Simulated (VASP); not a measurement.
Set up this calculation in VASP 6.6.1, as the native input.

* Task: single point
* Functional: PBEsol
* Potentials or basis: VASP PAW PBE potentials, release 64 (I)
* Cutoff: 520 eV
* k mesh: 7 × 7 × 11
* Occupations: fermi-dirac, width 0.05 eV
* Spin: no spin polarisation
* Dipole correction: no
* Further INCAR settings: ALGO = Normal; EDIFF = 1e-06; NBANDS = 10

The structure of I lies in POSCAR:

```
I
1.0
    2.5383465792     -3.7066249365      0.0000000000
    2.5383465792      3.7066249365      0.0000000000
   -1.6208748370      0.0000000000      2.3810977968
I
1
Direct
    0.5000000000      0.5000000000      0.5000000000
```

The input as run:

INCAR

```
PREC = Accurate
ENCUT = 520
EDIFF = 1E-6
ISMEAR = -1
SIGMA = 0.05
LREAL = False
LASPH = True
NELM = 60
ALGO = Normal
ISIF = 2
LWAVE = False
LCHARG = True
GGA = PS
LELF = True
LVHAR = True
NBANDS = 10
```

KPOINTS

```
regular mesh
0
Gamma
  7 7 11
```

Potentials or basis: VASP PAW PBE potentials, release 64 (I).

The run is started by

```sh
$ cat potpaw_PBE.64/I/POTCAR > POTCAR
$ mpirun -np 1 vasp_std > vasp.out
```

Results of the run:

```yaml
Pressure: -0.4 GPa
Band_gap_on_the_k_mesh: zero (an odd number of electrons rules out a gap without spin polarisation)
```

Caveat: the PAW data sets were made with another functional, which shifts forces and pressure a little; spin-orbit coupling is left out, which moves the levels of the heavy elements; an odd number of electrons without spin polarisation forces a metal; a magnetic or distorted state may lie lower.

It took 35 s on 1 thread of Intel(R) Xeon(R) Platinum 8488C (Sapphire Rapids), on a shared host, peak memory 0.22 GiB.
